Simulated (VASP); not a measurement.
# AlGaN2 (Pmm2) in VASP: notebook

Runs on AlGaN2. Level: r2SCAN. Tasks: single point.

Program: VASP 6.6.1. These are calculated values, not measurements. Logs are shortened: lines on timing, memory, paths and dates and some standing lists are left out, and cuts for length are marked.

## (1) The cell of the first run

Symmetry: Pmm2, No. 25, orthorhombic system. The conventional cell has a = 3.123 Å, b = 3.201 Å, c = 4.400 Å, α = 90.00°, β = 90.00°, γ = 90.00°. Al (site symmetry mm2) has 4 N at 1.88 to 1.92 Å within 2.5 Å. Ga (site symmetry mm2) has 4 N at 1.94 to 1.97 Å within 2.6 Å. N (site symmetry mm2) has 2 Al at 1.88 Å and 2 Ga at 1.97 Å within 2.5 Å. Within 2.5 Å of N (site symmetry mm2) lie 2 Al at 1.92 Å and 2 Ga at 1.94 Å.

## (2) Single point, r2SCAN (uniaxial strain along a: +2.0 %)

Contents of POSCAR:

```
AlGaN2
1.0
    3.2012969537      0.0000000000      0.0000000000
    0.0000000000      3.1228337931      0.0000000000
    0.0000000000      0.0000000000      4.4002449560
Al Ga N
1 1 2
Direct
    0.5000000000      0.5000000000      0.5000000000
    0.0000000000      0.0000000000      0.0000000000
    0.5000000000      0.0000000000      0.7390831718
    0.0000000000      0.5000000000      0.2609168282
```

Contents of INCAR.step1:

```
SYSTEM = AlGaN2
ALGO = Normal ; EDIFF = 1E-4
ENCUT = 520 ; GGA = PE
ISMEAR = 0 ; LASPH = .TRUE.
LCHARG = .FALSE. ; LREAL = .FALSE.
LWAVE = .TRUE. ; NBANDS = 21
NELM = 100 ; PREC = Accurate
SIGMA = 0.02
```

Contents of INCAR.step2:

```
SYSTEM = AlGaN2
ALGO = Normal ; EDIFF = 1E-6
ENCUT = 520 ; ISIF = 2
ISMEAR = 0 ; ISTART = 1
LASPH = .TRUE. ; LCHARG = .FALSE.
LMIXTAU = .TRUE. ; LREAL = .FALSE.
LWAVE = .FALSE. ; METAGGA = R2SCAN
NBANDS = 21 ; NELM = 100
PREC = Accurate ; SIGMA = 0.02
```

Contents of KPOINTS:

```
k-points
0
G
  8 8 6
  0 0 0
```

Potentials or basis: VASP PAW PBE potentials, release 64 (Al, Ga_d, N).

On the command line:

```sh
cat potpaw_PBE.64/Al/POTCAR potpaw_PBE.64/Ga_d/POTCAR potpaw_PBE.64/N/POTCAR > POTCAR
cp INCAR.step1 INCAR
mpirun -np 1 vasp_std > vasp.out
cp INCAR.step2 INCAR
mpirun -np 1 vasp_std > vasp.out
```

OUTCAR:

```text
SYSTEM = AlGaN2
   EDIFF = 1E-6
   ENCUT = 520
   ISIF = 2
   ISMEAR = 0
   ISTART = 1
   LASPH = .TRUE.
   LREAL = .FALSE.
   METAGGA = R2SCAN
   NELM = 100
   PREC = Accurate

 ion  position               nearest neighbor table
   1  0.500  0.500  0.500-   3 1.88   3 1.88   4 1.92   4 1.92   2 3.14   2 3.14   2 3.14   2 3.14
                             2 3.14   2 3.14   2 3.14   2 3.14
   2  0.000  0.000  0.000-   4 1.94   4 1.94   3 1.97   3 1.97   1 3.14   1 3.14   1 3.14   1 3.14
                             1 3.14   1 3.14   1 3.14   1 3.14
   3  0.500  0.000  0.739-   1 1.88   1 1.88   2 1.97   2 1.97
   4  0.000  0.500  0.261-   1 1.92   1 1.92   2 1.94   2 1.94

  LATTYP: Found a simple orthorhombic cell.
 ALAT       =     3.1228337931
 B/A-ratio  =     1.0251256281
 C/A-ratio  =     1.4090551235

  Lattice vectors:

 A1 = (   0.0000000000,  -3.1228337931,   0.0000000000)
 A2 = (   3.2012969537,   0.0000000000,   0.0000000000)
 A3 = (   0.0000000000,   0.0000000000,   4.4002449560)

Analysis of symmetry for initial positions (statically):
=====================================================================
 Subroutine PRICEL returns:
 Original cell was already a primitive cell.

 Routine SETGRP: Setting up the symmetry group for a
 simple orthorhombic supercell.

 Subroutine GETGRP returns: Found  4 space group operations
 (whereof  4 operations were pure point group operations)
 out of a pool of  8 trial point group operations.

The static configuration has the point symmetry C_2v.

Analysis of symmetry for dynamics (positions and initial velocities):
=====================================================================
 Subroutine PRICEL returns:
 Original cell was already a primitive cell.

 Routine SETGRP: Setting up the symmetry group for a
 simple orthorhombic supercell.

 Subroutine GETGRP returns: Found  4 space group operations
 (whereof  4 operations were pure point group operations)
 out of a pool of  8 trial point group operations.

The dynamic configuration has the point symmetry C_2v.

 Subroutine INISYM returns: Found  4 space group operations
 (whereof  4 operations are pure point group operations),
 and found     1 'primitive' translations

----------------------------------------------------------------------------------------

                                     Primitive cell

  volume of cell :      43.9898

  direct lattice vectors                    reciprocal lattice vectors
     3.201296954  0.000000000  0.000000000     0.312373396  0.000000000  0.000000000
     0.000000000  3.122833793  0.000000000     0.000000000  0.320221973  0.000000000
     0.000000000  0.000000000  4.400244956     0.000000000  0.000000000  0.227260075

  length of vectors
     3.201296954  3.122833793  4.400244956     0.312373396  0.320221973  0.227260075

  position of ions in fractional coordinates (direct lattice)
     0.500000000  0.500000000  0.500000000
     0.000000000  0.000000000  0.000000000
     0.500000000  0.000000000  0.739083172
     0.000000000  0.500000000  0.260916828

  ion indices of the primitive-cell ions
   primitive index   ion index
                 1           1
                 2           2
                 3           3
                 4           4

----------------------------------------------------------------------------------------

 KPOINTS: k-points

Automatic generation of k-mesh.
 Grid dimensions read from file:
 generate k-points for:    8    8    6

 Generating k-lattice:

  Cartesian coordinates                     Fractional coordinates (reciprocal lattice)
     0.039046674  0.000000000  0.000000000     0.125000000  0.000000000  0.000000000
     0.000000000  0.040027747  0.000000000     0.000000000  0.125000000  0.000000000
     0.000000000  0.000000000  0.037876679     0.000000000  0.000000000  0.166666667

  Length of vectors
     0.039046674  0.040027747  0.037876679

  Shift w.r.t. Gamma in fractional coordinates (k-lattice)
     0.000000000  0.000000000  0.000000000

 Subroutine IBZKPT returns following result:
 ===========================================

 Found    100 irreducible k-points:

 Following reciprocal coordinates:
            Coordinates               Weight
  0.000000  0.000000  0.000000      1.000000
  0.125000  0.000000  0.000000      2.000000
  0.250000  0.000000  0.000000      2.000000
  0.375000  0.000000  0.000000      2.000000
  0.500000  0.000000  0.000000      1.000000
  0.000000  0.125000  0.000000      2.000000
[... 16 lines left out ...]
  0.250000  0.500000  0.000000      2.000000
  0.375000  0.500000  0.000000      2.000000
 [... further k-points ...]
   k-points           NKPTS =    100   k-points in BZ     NKDIM =    100   number of bands    NBANDS=     21
   number of dos      NEDOS =    301   number of ions     NIONS =      4
   total plane-waves  NPLWV =  20736
   dimension x,y,z NGX =    24 NGY =   24 NGZ =   36
   dimension x,y,z NGXF=    48 NGYF=   48 NGZF=   72
   ions per type =               1   1   2
   NGX,Y,Z   is equivalent  to a cutoff of  12.46, 12.78, 13.60 a.u.
   NGXF,Y,Z  is equivalent  to a cutoff of  24.93, 25.55, 27.20 a.u.
 SYSTEM =  AlGaN2
   PREC   = accura    normal or accurate (medium, high low for compatibility)
   ISTART =      1    job   : 0-new  1-cont  2-samecut
   ICHARG =      0    charge: 1-file 2-atom 10-const
   ISPIN  =      1    spin polarized calculation?
   LNONCOLLINEAR =      F non collinear calculations
   LSORBIT =      F    spin-orbit coupling
   LASPH  =      T    aspherical Exc in radial PAW
   ENCUT  =  520.0 eV  38.22 Ry    6.18 a.u.   5.95  5.81  8.18*2*pi/ulx,y,z
   NELM   =    100;   NELMIN=  2; NELMDL=  0     # of ELM steps
   EDIFF  = 0.1E-05   stopping-criterion for ELM
   LREAL  =      F    real-space projection
   EDIFFG = 0.1E-04   stopping-criterion for IOM
   NSW    =      0    number of steps for IOM
   IBRION =     -1    ionic relax: 0-MD 1-quasi-New 2-CG
   NFREE  =      0    steps in history (QN), initial steepest desc. (CG)
   ISIF   =      2    stress and relaxation
   ISYM   =      2    0-nonsym 1-usesym 2-fastsym
   POTIM  = 0.5000    time-step for ionic-motion
   TEBEG  =    0.0;   TEEND  =   0.0 temperature during run
   PSTRESS=    0.0 pullay stress
   NELECT =      26.0000    total number of electrons
   NUPDOWN=      -1.0000    fix difference up-down
   EMIN   =  10.00;   EMAX   =-10.00  energy-range for DOS
   EFERMI =   0.00;   METHOD = LEGACY
   ISMEAR =     0;   SIGMA  =   0.02  broadening in eV -4-tet -1-fermi 0-gaus
   EFERMI_NEDOS =   21; number of points for ismear=-14 and -15
   IALGO  =     38    algorithm
   IMIX   =      4    mixing-type and parameters
     AMIX     =   0.40;   BMIX     =  1.00
     AMIX_MAG =   1.60;   BMIX_MAG =  1.00
  volume/ion in A,a.u.               =      11.00        74.21
  Fermi-wavevector in a.u.,A,eV,Ry     =   1.373880  2.596256 25.681616  1.887546
  Thomas-Fermi vector in A             =   2.499357
   LORBIT       =      0    0 simple, 1 ext, 2 COOP (PROOUT), +10 PAW based schemes
   METAGGA = R2SCAN    functional components
   LHFCALC =     F    Hartree Fock is set to
   AEXX    =    0.0000 exact exchange contribution
   IVDW    =     0    specifies the selected vdW correction
   LEPSILON=     F    determine dielectric tensor
   LRPA    =     F    only Hartree local field effects (RPA)
 non-spin polarized calculation
 Gauss-broadening in eV      SIGMA  =   0.02
  energy-cutoff  :      520.00
  volume of cell :       43.99
 maximum number of plane-waves:      1208
 NGX is ok and might be reduce to    24
   NGX = 11   NGY = 11   NGZ = 17

 number of electron      25.9999992 magnetization

 Free energy of the ion-electron system (eV)
  ---------------------------------------------------
  ext. energy  EPLUGINS =         0.00000000
  ---------------------------------------------------
  free energy    TOTEN  =       -41.05326877 eV

  energy without entropy =      -41.05326877  energy(sigma->0) =      -41.05326877

 E-fermi :   5.4445     XC(G=0): -12.0256

 val. band max:        5.3419203064   @ k =   0.0000   0.0000   0.0000
 cond. band min:       8.5897655771   @ k =   0.0000   0.0000   0.0000
 fundamental gap:      3.2478452707
 Fermi energy:         5.4444626290

 k-point     1 :       0.0000    0.0000    0.0000
  band No.  band energies     occupation
      1     -10.9289      2.00000
      2      -9.3630      2.00000
      3      -8.0350      2.00000
      4      -8.0215      2.00000
      5      -7.9571      2.00000
      6      -7.8014      2.00000
[... 13 lines left out ...]
     20      19.1367      0.00000
     21      21.0842      0.00000

 k-point     2 :       0.1250    0.0000    0.0000
  band No.  band energies     occupation
      1     -10.8027      2.00000
      2      -9.3677      2.00000
      3      -8.0327      2.00000
      4      -8.0258      2.00000
      5      -7.9361      2.00000
      6      -7.8110      2.00000
[... 13 lines left out ...]
     20      18.9262      0.00000
     21      20.6518      0.00000

 k-point     3 :       0.2500    0.0000    0.0000
  band No.  band energies     occupation
      1     -10.4627      2.00000
      2      -9.3953      2.00000
      3      -8.0271      2.00000
      4      -8.0079      2.00000
      5      -7.8675      2.00000
      6      -7.8342      2.00000
[... 13 lines left out ...]
     20      18.3330      0.00000
     21      19.7233      0.00000
[... 457 lines left out ...]
 k-point    23 :       0.2500    0.5000    0.0000
  band No.  band energies     occupation
      1      -9.5760      2.00000
      2      -9.3798      2.00000
      3      -7.9655      2.00000
      4      -7.9494      2.00000
      5      -7.8746      2.00000
      6      -7.1989      2.00000
[... 13 lines left out ...]
     20      19.4028      0.00000
     21      19.5757      0.00000

 k-point    24 :       0.3750    0.5000    0.0000
  band No.  band energies     occupation
      1      -9.4599      2.00000
      2      -9.3136      2.00000
      3      -7.9913      2.00000
      4      -7.8982      2.00000
      5      -7.8482      2.00000
      6      -6.9745      2.00000
[... 13 lines left out ...]
     20      20.3030      0.00000
     21      20.3158      0.00000

 [... further k-points ...]
[... 5 lines left out ...]
  --------------------------------------------------------------------------------------
  -------------------------------------------------------------------------------------
  Total       -2.0286796      0.8747369     -0.1058884      0.0000000      0.0000000      0.0000000
  in kB      -73.8877361     31.8593094     -3.8566255      0.0000000      0.0000000      0.0000000
  external PRESSURE =     -15.2950174 kB  Pullay stress =       0.0000000 kB

 VOLUME and BASIS-vectors are now :
 -----------------------------------------------------------------------------
  energy-cutoff  :      520.00
  volume of cell :       43.99
      direct lattice vectors                 reciprocal lattice vectors
     3.201296954  0.000000000  0.000000000     0.312373396  0.000000000  0.000000000
     0.000000000  3.122833793  0.000000000     0.000000000  0.320221973  0.000000000
     0.000000000  0.000000000  4.400244956     0.000000000  0.000000000  0.227260075

 POSITION                                       TOTAL-FORCE (eV/Angst)
 -----------------------------------------------------------------------------------
      1.60065      1.56142      2.20012         0.000000      0.000000     -0.185976
      0.00000      0.00000      0.00000         0.000000      0.000000     -0.225464
      1.60065      0.00000      3.25215         0.000000      0.000000      0.099158
      0.00000      1.56142      1.14810         0.000000      0.000000      0.312282
 -----------------------------------------------------------------------------------
    total drift:                                0.000000      0.000000      0.007812

  FREE ENERGIE OF THE ION-ELECTRON SYSTEM (eV)
  ---------------------------------------------------
  free  energy   TOTEN  =       -41.0532687692 eV

  energy  without entropy=      -41.0532687692  energy(sigma->0) =      -41.05326877
```

Run time: 2.8 min. Hardware: 1 thread of Intel Xeon Platinum 8375C at 2.90GHz (Ice Lake), shared host; peak memory 0.23 GiB.

Results:

* Free energy: -41.0533 eV
* Pressure: -1.5 GPa
* Largest force: 0.312 eV/Å
* Band gap on the k mesh: 3.25 eV, direct

Forces on the atoms (eV/Å):
```
Al   0.000  0.000 -0.186
Ga   0.000  0.000 -0.225
N    0.000  0.000  0.099
N    0.000  0.000  0.312
```

Caveat: the cell differs from its parent crystal (uniaxial strain along a: +2.0 %); the PAW data sets were made with another functional, which shifts forces and pressure a little.

## (3) Single point, r2SCAN

Contents of POSCAR:

```
AlGaN2
1.0
    3.2012969537      0.0000000000      0.0000000000
    0.0000000000      3.1456596842      0.0000000000
    0.0000000000      0.0000000000      4.3683202229
Al Ga N
1 1 2
Direct
    0.5000000000      0.5000000000      0.4988884499
    0.0000000000      0.0000000000     -0.0013568447
    0.5000000000      0.0000000000      0.7399991328
    0.0000000000      0.5000000000      0.2624692620
```

Contents of INCAR.step1:

```
SYSTEM = AlGaN2
ALGO     = Normal         ! electronic algorithm
EDIFF    = 1E-4           ! SCF threshold, eV
ENCUT    = 520            ! plane-wave cutoff, eV
GGA      = PE             ! functional
ISMEAR   = 0              ! smearing method
LASPH    = .True.         ! aspherical terms in the spheres
LCHARG   = .False.        ! write CHGCAR
LREAL    = .False.        ! projectors in reciprocal space
LWAVE    = .True.         ! write WAVECAR
NBANDS   = 21             ! bands
NELM     = 80             ! most SCF steps
PREC     = Accurate       ! precision mode
SIGMA    = 0.02           ! smearing width, eV
```

Contents of INCAR.step2:

```
SYSTEM = AlGaN2
ALGO     = Normal         ! electronic algorithm
EDIFF    = 1E-6           ! SCF threshold, eV
ENCUT    = 520            ! plane-wave cutoff, eV
ISIF     = 2              ! what is computed and relaxed
ISMEAR   = 0              ! smearing method
ISTART   = 1            
LASPH    = .True.         ! aspherical terms in the spheres
LCHARG   = .False.        ! write CHGCAR
LMIXTAU  = .True.       
LREAL    = .False.        ! projectors in reciprocal space
LWAVE    = .False.        ! write WAVECAR
METAGGA  = R2SCAN         ! meta-GGA
NBANDS   = 21             ! bands
NELM     = 80             ! most SCF steps
PREC     = Accurate       ! precision mode
SIGMA    = 0.02           ! smearing width, eV
```

Contents of KPOINTS:

```
k-points
0
Gamma
  8 8 6
  0 0 0
```

Potentials or basis: VASP PAW PBE potentials, release 64 (Al, Ga_d, N).

On the command line:

```sh
cat potpaw_PBE.64/Al/POTCAR potpaw_PBE.64/Ga_d/POTCAR potpaw_PBE.64/N/POTCAR > POTCAR
cp INCAR.step1 INCAR
mpirun -np 1 vasp_std > vasp.out
cp INCAR.step2 INCAR
mpirun -np 1 vasp_std > vasp.out
```

It took 2.6 min on 1 thread of Intel Xeon Platinum 8375C at 2.90GHz (Ice Lake), shared host; peak memory 0.22 GiB.

It converged, with:

| Item | Value |
| --- | --- |
| Free energy | -41.0589 eV |
| Pressure | -1.7 GPa |
| Largest force | 0.095 eV/Å |
| Band gap on the k mesh | 3.26 eV, direct |

Forces on the atoms (eV/Å):
```
Al   0.000  0.000  0.000
Ga   0.000  0.000 -0.011
N    0.000  0.000 -0.084
N    0.000  0.000  0.095
```

Stress tensor (GPa, compression positive):
```
-5.78  0.00  0.00
 0.00  0.27  0.00
 0.00  0.00  0.40
```

Levels at points of the mesh, in eV from the valence-band top:
```csv
k point,band 11,band 12,band 13,band 14,band 15,band 16
"(0.00, 0.00, 0.00)",-0.19,-0.12,0.00,3.26,3.96,8.04
"(0.50, 0.00, 0.00)",-2.83,-1.10,-0.72,7.67,7.73,8.59
"(0.00, 0.50, 0.00)",-2.78,-1.22,-0.88,7.54,7.69,8.41
"(0.50, 0.50, 0.00)",-2.27,-2.26,-2.24,3.84,3.85,7.06
"(0.00, 0.00, 0.50)",-1.63,-1.20,-0.99,5.77,5.97,8.54
"(0.50, 0.00, 0.50)",-0.85,-0.59,-0.51,5.79,7.25,9.90
"(0.00, 0.50, 0.50)",-0.87,-0.74,-0.55,5.61,7.10,9.93
"(0.50, 0.50, 0.50)",-3.35,-3.25,-3.25,6.85,6.90,9.51
```

Caveat: the PAW data sets were made with another functional, which shifts forces and pressure a little.

## (4) Single point, r2SCAN (uniaxial strain along a: +4.0 %, then relaxed in part)

Contents of POSCAR:

```
AlGaN2
1.0
    3.2640674822      0.0000000000      0.0000000000
    0.0000000000      3.1533174938      0.0000000000
    0.0000000000      0.0000000000      4.3111410009
Al Ga N
1 1 2
Direct
    0.5000000000      0.5000000000      0.4978117579
    0.0000000000      0.0000000000     -0.0026301890
    0.5000000000      0.0000000000      0.7407768967
    0.0000000000      0.5000000000      0.2640415344
```

Contents of INCAR.step1:

```
  PREC = Accurate
  ENCUT = 520
  ISMEAR = 0
  SIGMA = 0.02
  LREAL = False
  LASPH = True
  NELM = 80
  NBANDS = 21
  GGA = PE
  ALGO = Normal
  EDIFF = 1E-4
  LWAVE = True
  LCHARG = False
```

Contents of INCAR.step2:

```
  PREC = Accurate
  ENCUT = 520
  EDIFF = 1E-6
  ISMEAR = 0
  SIGMA = 0.02
  LREAL = False
  LASPH = True
  NELM = 80
  ALGO = Normal
  ISIF = 2
  LWAVE = False
  LCHARG = True
  METAGGA = R2SCAN
  LMIXTAU = True
  LELF = True
  LVHAR = True
  NBANDS = 21
  ISTART = 1
```

Contents of KPOINTS:

```
regular mesh
0
Gamma
  8 8 6
```

On the command line:

```sh
cat potpaw_PBE.64/Al/POTCAR potpaw_PBE.64/Ga_d/POTCAR potpaw_PBE.64/N/POTCAR > POTCAR
cp INCAR.step1 INCAR
mpirun -np 1 vasp_std > vasp.out
cp INCAR.step2 INCAR
mpirun -np 1 vasp_std > vasp.out
```

Run time: 2.5 min. Hardware: 1 thread of Intel Xeon Platinum 8375C at 2.90GHz (Ice Lake), shared host; peak memory 0.22 GiB.

The run converged. Its results:

| Quantity | Value |
| --- | --- |
| Free energy | -41.0131 eV |
| Pressure | -3.5 GPa |
| Largest force | 0.094 eV/Å |
| Band gap on the k mesh | 3.13 eV, direct |

Forces in eV/Å, atoms in the order of the input:
```
Al   0.000  0.000  0.001
Ga   0.000  0.000 -0.022
N    0.000  0.000 -0.073
N    0.000  0.000  0.094
```

Stress tensor (GPa, compression positive):
```
-11.15   0.00   0.00
  0.00   0.32   0.00
  0.00   0.00   0.35
```

Levels at points of the mesh, in eV from the valence-band top:
```
           k point  band 9  band 10  band 11  band 12  band 13  band 14  band 15  band 16  band 17  band 18
(0.00, 0.00, 0.00)   -2.87    -2.42    -0.22    -0.15     0.00     3.13     3.83     7.73    11.54    11.98
(0.50, 0.00, 0.00)   -4.47    -2.86    -2.75    -1.16    -0.77     7.56     7.61     8.44     8.94    11.53
(0.00, 0.50, 0.00)   -4.45    -2.74    -2.65    -1.38    -1.06     7.25     7.55     8.15     8.45    11.27
(0.50, 0.50, 0.00)   -5.17    -2.24    -2.21    -2.19    -2.16     3.85     3.88     7.13     9.58    13.10
(0.00, 0.00, 0.50)   -2.46    -1.98    -1.63    -1.39    -0.99     5.70     5.97     8.38     9.59    12.29
(0.50, 0.00, 0.50)   -6.28    -1.13    -0.78    -0.62    -0.41     5.76     7.18     9.78    10.08    10.70
(0.00, 0.50, 0.50)   -6.17    -1.35    -0.91    -0.84    -0.49     5.37     6.85     9.86    10.07    10.11
(0.50, 0.50, 0.50)   -4.49    -4.01    -3.35    -3.25    -3.25     6.94     7.02     9.39    11.34    12.39
```

Caveat: the cell differs from its parent crystal (uniaxial strain along a: +4.0 %, then relaxed in part); the PAW data sets were made with another functional, which shifts forces and pressure a little.

(Part 1 of 2 ends here.)
